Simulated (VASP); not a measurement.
CuI, 2 atoms in the cell. The structure is tetragonal, space group I-4m2 (No. 119). The conventional cell has a = 4.430 Å, b = 4.430 Å, c = 5.694 Å, α = 90.00°, β = 90.00°, γ = 90.00°. Cu (site symmetry -4m2) has 4 I at 2.63 Å within 3.5 Å. I (site symmetry -4m2) has 4 Cu at 2.63 Å within 3.5 Å.  This cell differs from its parent crystal: epitaxial xy strain +4.0%.

| Item | Value |
| --- | --- |
| Program | VASP 6.6.1 |
| Task | single point |
| Functional | r2SCAN |
| Potentials or basis | VASP PAW PBE potentials, release 64 (Cu, I) |
| Cutoff | 520 eV |
| k mesh | 8 × 8 × 8 |
| Occupations | gaussian, width 0.01 eV |
| Spin | no spin polarisation |
| Dipole correction | no |
| Further INCAR settings | ALGO = Normal; EDIFF = 1e-07; NBANDS = 16 |

Potentials or basis: VASP PAW PBE potentials, release 64 (Cu, I).

Command:

```sh
$ cat potpaw_PBE.64/Cu/POTCAR potpaw_PBE.64/I/POTCAR > POTCAR
$ cp INCAR.step1 INCAR
$ mpirun -np 1 vasp_std > vasp.out
$ cp INCAR.step2 INCAR
$ mpirun -np 1 vasp_std > vasp.out
```

Hardware: 1 thread of Intel(R) Xeon(R) 6975P-C (Granite Rapids) (shared host).

How long does it take, and how much memory?

Wall time 83 s on 1 thread of Intel(R) Xeon(R) 6975P-C (Granite Rapids), with other jobs on the host, peak memory 0.23 GiB. Counts: k points 59.
